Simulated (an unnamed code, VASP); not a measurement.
**Two plane-wave programs on MgAsIr3**

The input INCAR:

```
PREC = Accurate
ENCUT = 840
EDIFF = 1E-7
ISMEAR = 0
SIGMA = 0.1
LREAL = F
LASPH = T
NELM = 120
ALGO = Normal
ISIF = 3
LWAVE = F
LCHARG = F
GGA = PE
IBRION = 2
NSW = 90
EDIFFG = -0.04
GGA_COMPAT = F
NELMIN = 4
```

The input KPOINTS:

```
Automatic mesh
0
Gamma
  4 4 4
```

The input POSCAR:

```
MgAsIr3
1.0
    4.4168430300      0.0000000000      0.0000000000
    0.0000000000      4.4168430300      0.0000000000
    0.0000000000      0.0000000000      4.4168430300
Mg As Ir
1 1 3
Direct
    0.0000000000      0.0000000000      0.0000000000
    0.5000000000      0.5000000000      0.5000000000
    0.5000000000      0.5000000000      0.0000000000
    0.0000000000      0.5000000000      0.5000000000
    0.5000000000      0.0000000000      0.5000000000
```

Input for the unnamed code:

```yaml
crystal:
  lattice:
    - [4.41684303, 0.0, 0.0]
    - [0.0, 4.41684303, 0.0]
    - [0.0, 0.0, 4.41684303]
  atoms:
    - { symbol: Mg, position: [0.0, 0.0, 0.0] }
    - { symbol: As, position: [0.5, 0.5, 0.5] }
    - { symbol: Ir, position: [0.5, 0.5, 0.0] }
    - { symbol: Ir, position: [0.0, 0.5, 0.5] }
    - { symbol: Ir, position: [0.5, 0.0, 0.5] }
basis:
  ecutwfc: 420
kpoints:
  mp_grid: { grid: [4, 4, 4] }
hamiltonian:
  xc: pbe
scf:
  occupations: { method: gaussian, width: 0.1 }
  lower_state_search: "off"
output:
  forces: true
  stress: true
  eigenvalues: true
relax:
  adjacent_minimum: "off"
  f_tol: 0.04
  max_steps: 70
  cell: { stress_tol: 0.4 }
```

Change from the starting cell: species swapped into the Ce3InC type (Pm-3m, No. 221).

Alike in both runs: task relaxation of cell and atoms; functional PBE; k mesh 4 × 4 × 4; occupations gaussian, width 0.1 eV; no spin polarisation.

|  | VASP | unnamed code |
| --- | --- | --- |
| version | VASP 6.6.1 | unnamed code |
| potentials or method | VASP PAW PBE potentials, release 64 (Mg_sv, As_d, Ir_sv_GW) | scalar-relativistic, plane waves, PAW |
| plane-wave cutoff (eV) | 840 | 420 |
| valence electrons in the cell | 76 | 76 |

```csv
,VASP,unnamed code,unnamed code less VASP
"gap on the k mesh at the Fermi level, each at its own relaxed structure (eV)",none,none,-
relaxed volume (Å³/atom),19.00,18.99,-0.017
relaxed length of the cell vector where the two differ most in proportion (Å),4.563,4.562,-0.0013
```

A gap of «none» marks a metal or a gap that the smearing closes.

Spin-orbit coupling is off throughout.

How long it took:

|  | unnamed code | VASP |
| --- | --- | --- |
| wall time | 7.3 s | not given |
| run on | 1 thread | 1 core |
| processor | Intel Xeon 6975P-C (Granite Rapids) | Intel Xeon 6975P-C (Granite Rapids) |
| launch command | `dft run input.yaml --threads 1 --pin off --max-ram 2048MiB --backend cpu --events-out ev --progress --plain --runs-dir out` | `mpirun -np 1 vasp_std > vasp.out` |

Each time is that of a single run on a host shared with other jobs, which can slow it. The unnamed code's time covers its whole relaxation, of 5 steps. The unnamed code was a development build. These times show the scale of the cost.
